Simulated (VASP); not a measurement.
# Ca (I4_1/amd) in VASP: single point with PBEsol

Aim: the single point of Ca with PBEsol.

Program: VASP 6.6.1. These are calculated values, not measurements. Logs are shortened: lines on timing, memory, paths and dates and some standing lists are left out, and cuts for length are marked.

## 1. The cell of the first run

It takes space group I4_1/amd (No. 141, tetragonal). The conventional cell has a = 6.724 Å, b = 6.724 Å, c = 3.634 Å, α = 90.00°, β = 90.00°, γ = 90.00°. Within 4.6 Å of Ca (site symmetry -4m2) lie 10 Ca at 3.48 to 4.33 Å.

## 2. Single point, PBEsol

File INCAR:

```
SYSTEM = Ca
PREC = Accurate ; ENCUT = 520
EDIFF = 1E-6 ; ISMEAR = 0
SIGMA = 0.1 ; LREAL = .FALSE.
LASPH = .TRUE. ; NELM = 80
ALGO = Fast ; ISIF = 2
LWAVE = .FALSE. ; LCHARG = .FALSE.
GGA = PS ; NBANDS = 17
```

File KPOINTS:

```
regular mesh
0
G
  18 18 18
  0 0 0
```

File POSCAR:

```
Ca
1.0
   -3.3619588360      3.3619588360      1.8169255808
    3.3619588360     -3.3619588360      1.8169255808
    3.3619588360      3.3619588360     -1.8169255808
Ca
2
Direct
    0.0000000000      0.0000000000      0.0000000000
    0.7500000000      0.2500000000      0.5000000000
```

Potentials or basis: VASP PAW PBE potentials, release 64 (Ca_sv).

Command:

```console
cat potpaw_PBE.64/Ca_sv/POTCAR > POTCAR
mpirun -np 1 vasp_std > vasp.out
```

OUTCAR:

```text
SYSTEM = Ca
   PREC = Accurate
   ENCUT = 520
   EDIFF = 1E-6
   ISMEAR = 0
   LREAL = .FALSE.
   LASPH = .TRUE.
   NELM = 80
   ISIF = 2
   GGA = PS

 ion  position               nearest neighbor table
   1  0.000  0.000  0.000-
   2  0.750  0.250  0.500-

  LATTYP: Found a body centered tetragonal cell.
 ALAT       =     6.7239176720
 C/A-ratio  =     0.5404365935

  Lattice vectors:

 A1 = (  -3.3619588360,   3.3619588360,   1.8169255808)
 A2 = (   3.3619588360,  -3.3619588360,   1.8169255808)
 A3 = (   3.3619588360,   3.3619588360,  -1.8169255808)

Analysis of symmetry for initial positions (statically):
=====================================================================
 Subroutine PRICEL returns:
 Original cell was already a primitive cell.

 Routine SETGRP: Setting up the symmetry group for a
 body centered tetragonal supercell.

 Subroutine GETGRP returns: Found 16 space group operations
 (whereof  8 operations were pure point group operations)
 out of a pool of 16 trial point group operations.

The static configuration has the point symmetry D_2d.
 The point group associated with its full space group is D_4h.

Analysis of symmetry for dynamics (positions and initial velocities):
=====================================================================
 Subroutine PRICEL returns:
 Original cell was already a primitive cell.

 Routine SETGRP: Setting up the symmetry group for a
 body centered tetragonal supercell.

 Subroutine GETGRP returns: Found 16 space group operations
 (whereof  8 operations were pure point group operations)
 out of a pool of 16 trial point group operations.

The dynamic configuration has the point symmetry D_2d.
 The point group associated with its full space group is D_4h.

 Subroutine INISYM returns: Found 16 space group operations
 (whereof  8 operations are pure point group operations),
 and found     1 'primitive' translations

----------------------------------------------------------------------------------------

                                     Primitive cell

  volume of cell :      82.1451

  direct lattice vectors                    reciprocal lattice vectors
    -3.361958836  3.361958836  1.816925581     0.000000000  0.148722820  0.275190137
     3.361958836 -3.361958836  1.816925581     0.148722820  0.000000000  0.275190137
     3.361958836  3.361958836 -1.816925581     0.148722820  0.148722820  0.000000000

  length of vectors
     5.089867680  5.089867680  5.089867680     0.312806792  0.312806792  0.210325830

  position of ions in fractional coordinates (direct lattice)
     0.000000000  0.000000000  0.000000000
     0.750000000  0.250000000  0.500000000

  ion indices of the primitive-cell ions
   primitive index   ion index
                 1           1
                 2           2

----------------------------------------------------------------------------------------

 KPOINTS: regular mesh

Automatic generation of k-mesh.
 Grid dimensions read from file:
 generate k-points for:   18   18   18

 Generating k-lattice:

  Cartesian coordinates                     Fractional coordinates (reciprocal lattice)
     0.000000000  0.008262379  0.015288341     0.055555556  0.000000000  0.000000000
     0.008262379  0.000000000  0.015288341     0.000000000  0.055555556  0.000000000
     0.008262379  0.008262379  0.000000000     0.000000000  0.000000000  0.055555556

  Length of vectors
     0.017378155  0.017378155  0.011684768

  Shift w.r.t. Gamma in fractional coordinates (k-lattice)
     0.000000000  0.000000000  0.000000000

 Subroutine IBZKPT returns following result:
 ===========================================

 Found    480 irreducible k-points:

 Following reciprocal coordinates:
            Coordinates               Weight
  0.000000  0.000000  0.000000      1.000000
  0.055556  0.000000  0.000000      8.000000
  0.111111  0.000000  0.000000      8.000000
  0.166667  0.000000  0.000000      8.000000
  0.222222  0.000000  0.000000      8.000000
  0.277778  0.000000  0.000000      8.000000
[... 16 lines left out ...]
 -0.277778  0.055556  0.000000     16.000000
 -0.222222  0.055556  0.000000     16.000000
 [... further k-points ...]
   k-points           NKPTS =    480   k-points in BZ     NKDIM =    480   number of bands    NBANDS=     17
   number of dos      NEDOS =    301   number of ions     NIONS =      2
   total plane-waves  NPLWV =  64000
   dimension x,y,z NGX =    40 NGY =   40 NGZ =   40
   dimension x,y,z NGXF=    80 NGYF=   80 NGZF=   80
   ions per type =               2
   NGX,Y,Z   is equivalent  to a cutoff of  13.06, 13.06, 13.06 a.u.
   NGXF,Y,Z  is equivalent  to a cutoff of  26.13, 26.13, 26.13 a.u.
 SYSTEM =  Ca
   PREC   = accura    normal or accurate (medium, high low for compatibility)
   ISTART =      0    job   : 0-new  1-cont  2-samecut
   ICHARG =      2    charge: 1-file 2-atom 10-const
   ISPIN  =      1    spin polarized calculation?
   LNONCOLLINEAR =      F non collinear calculations
   LSORBIT =      F    spin-orbit coupling
   LASPH  =      T    aspherical Exc in radial PAW
   ENCUT  =  520.0 eV  38.22 Ry    6.18 a.u.   9.46  9.46  9.46*2*pi/ulx,y,z
   NELM   =     80;   NELMIN=  2; NELMDL= -5     # of ELM steps
   EDIFF  = 0.1E-05   stopping-criterion for ELM
   LREAL  =      F    real-space projection
   EDIFFG = 0.1E-04   stopping-criterion for IOM
   NSW    =      0    number of steps for IOM
   IBRION =     -1    ionic relax: 0-MD 1-quasi-New 2-CG
   NFREE  =      0    steps in history (QN), initial steepest desc. (CG)
   ISIF   =      2    stress and relaxation
   ISYM   =      2    0-nonsym 1-usesym 2-fastsym
   POTIM  = 0.5000    time-step for ionic-motion
   TEBEG  =    0.0;   TEEND  =   0.0 temperature during run
   PSTRESS=    0.0 pullay stress
   NELECT =      20.0000    total number of electrons
   NUPDOWN=      -1.0000    fix difference up-down
   EMIN   =  10.00;   EMAX   =-10.00  energy-range for DOS
   EFERMI =   0.00;   METHOD = LEGACY
   ISMEAR =     0;   SIGMA  =   0.10  broadening in eV -4-tet -1-fermi 0-gaus
   EFERMI_NEDOS =   21; number of points for ismear=-14 and -15
   IALGO  =     68    algorithm
   IMIX   =      4    mixing-type and parameters
     AMIX     =   0.40;   BMIX     =  1.00
     AMIX_MAG =   1.60;   BMIX_MAG =  1.00
  volume/ion in A,a.u.               =      41.07       277.17
  Fermi-wavevector in a.u.,A,eV,Ry     =   1.022251  1.931774 14.218048  1.044997
  Thomas-Fermi vector in A             =   2.155920
   LORBIT       =      0    0 simple, 1 ext, 2 COOP (PROOUT), +10 PAW based schemes
   GGA     = PS    functional components
   LHFCALC =     F    Hartree Fock is set to
   AEXX    =    0.0000 exact exchange contribution
   IVDW    =     0    specifies the selected vdW correction
   LEPSILON=     F    determine dielectric tensor
   LRPA    =     F    only Hartree local field effects (RPA)
 non-spin polarized calculation
 RMM-DIIS sequential band-by-band and
 Gauss-broadening in eV      SIGMA  =   0.10
  energy-cutoff  :      520.00
  volume of cell :       82.15
 maximum number of plane-waves:      2239
 NGX is ok and might be reduce to    40

 number of electron      19.9999996 magnetization

 Free energy of the ion-electron system (eV)
  ---------------------------------------------------
  ext. energy  EPLUGINS =         0.00000000
  ---------------------------------------------------
  free energy    TOTEN  =        -3.75431425 eV

  energy without entropy =       -3.73818889  energy(sigma->0) =       -3.74625157

 E-fermi :   1.8971     XC(G=0):  -7.8862

 val. band max:        1.8959182201   @ k =   0.3889   0.0556   0.0556
 cond. band min:       1.8973695297   @ k =   0.1667   0.0556   0.0556
 fundamental gap:      0.0014513097
 Fermi energy:         1.8970518621

 k-point     1 :       0.0000    0.0000    0.0000
  band No.  band energies     occupation
      1     -39.9592      2.00000
      2     -39.9167      2.00000
      3     -21.1107      2.00000
      4     -21.1107      2.00000
      5     -20.9363      2.00000
      6     -20.9334      2.00000
[... 9 lines left out ...]
     16       5.2538      0.00000
     17       5.2640      0.00000

 k-point     2 :       0.0556    0.0000    0.0000
  band No.  band energies     occupation
      1     -39.9586      2.00000
      2     -39.9166      2.00000
      3     -21.1103      2.00000
      4     -21.1086      2.00000
      5     -20.9414      2.00000
      6     -20.9383      2.00000
[... 9 lines left out ...]
     16       5.0883      0.00000
     17       5.0976      0.00000

 k-point     3 :       0.1111    0.0000    0.0000
  band No.  band energies     occupation
      1     -39.9567      2.00000
      2     -39.9164      2.00000
      3     -21.1091      2.00000
      4     -21.1024      2.00000
      5     -20.9557      2.00000
      6     -20.9521      2.00000
[... 9 lines left out ...]
     16       4.8906      0.00000
     17       4.9632      0.00000

 k-point     4 :       0.1667    0.0000    0.0000
  band No.  band energies     occupation
      1     -39.9538      2.00000
      2     -39.9160      2.00000
      3     -21.1072      2.00000
      4     -21.0933      2.00000
      5     -20.9774      2.00000
      6     -20.9718      2.00000
[... 9 lines left out ...]
     16       4.6649      0.00000
     17       4.8100      0.00000
[... 343 lines left out ...]
      1     -39.9447      2.00000
      2     -39.9169      2.00000
      3     -21.1029      2.00000
      4     -21.0686      2.00000
      5     -21.0350      2.00000
      6     -21.0061      2.00000
[... 9 lines left out ...]
     16       4.4748      0.00000
     17       4.8727      0.00000

 k-point    23 :      -0.2778    0.0556    0.0000
  band No.  band energies     occupation
      1     -39.9488      2.00000
      2     -39.9170      2.00000
      3     -21.1052      2.00000
      4     -21.0735      2.00000
      5     -21.0080      2.00000
      6     -20.9911      2.00000
[... 9 lines left out ...]
     16       4.6216      0.00000
     17       4.6871      0.00000

 k-point    24 :      -0.2222    0.0556    0.0000
  band No.  band energies     occupation
      1     -39.9526      2.00000
      2     -39.9172      2.00000
      3     -21.1072      2.00000
      4     -21.0845      2.00000
      5     -20.9817      2.00000
      6     -20.9705      2.00000
[... 9 lines left out ...]
     16       4.6868      0.00000
     17       4.7864      0.00000

 [... further k-points ...]

------------------------ aborting loop because EDIFF is reached ----------------------------------------

  FORCE on cell =-STRESS in cart. coord.  units (eV):
  Direction    XX          YY          ZZ          XY          YZ          ZX
  --------------------------------------------------------------------------------------
  -------------------------------------------------------------------------------------
  Total        0.0050645      0.0050645      0.0039419      0.0000000     -0.0000000      0.0000000
  in kB        0.0987783      0.0987783      0.0768837      0.0000000     -0.0000000      0.0000000
  external PRESSURE =       0.0914801 kB  Pullay stress =       0.0000000 kB

 VOLUME and BASIS-vectors are now :
 -----------------------------------------------------------------------------
  energy-cutoff  :      520.00
  volume of cell :       82.15
      direct lattice vectors                 reciprocal lattice vectors
    -3.361958836  3.361958836  1.816925581     0.000000000  0.148722820  0.275190137
     3.361958836 -3.361958836  1.816925581     0.148722820  0.000000000  0.275190137
     3.361958836  3.361958836 -1.816925581     0.148722820  0.148722820  0.000000000

 POSITION                                       TOTAL-FORCE (eV/Angst)
 -----------------------------------------------------------------------------------
      0.00000      0.00000      0.00000        -0.000000     -0.000000     -0.000000
     -0.00000      3.36196      0.90846         0.000000      0.000000      0.000000
 -----------------------------------------------------------------------------------
    total drift:                               -0.000000      0.000000     -0.000000

  FREE ENERGIE OF THE ION-ELECTRON SYSTEM (eV)
  ---------------------------------------------------
  free  energy   TOTEN  =        -3.7543142514 eV

  energy  without entropy=       -3.7381888930  energy(sigma->0) =       -3.74625157
```

Run time: 7 min. Hardware: 1 thread of Intel Xeon 6975P-C (Granite Rapids), shared host; peak memory 0.66 GiB.

Results:

- Free energy: -3.7543 eV
- Pressure: 0.0 GPa
- Band gap on the k mesh: zero (bands 10 and 11 overlap by 1.00 eV)

Caveat: the PAW data sets were made with another functional, which shifts forces and pressure a little.
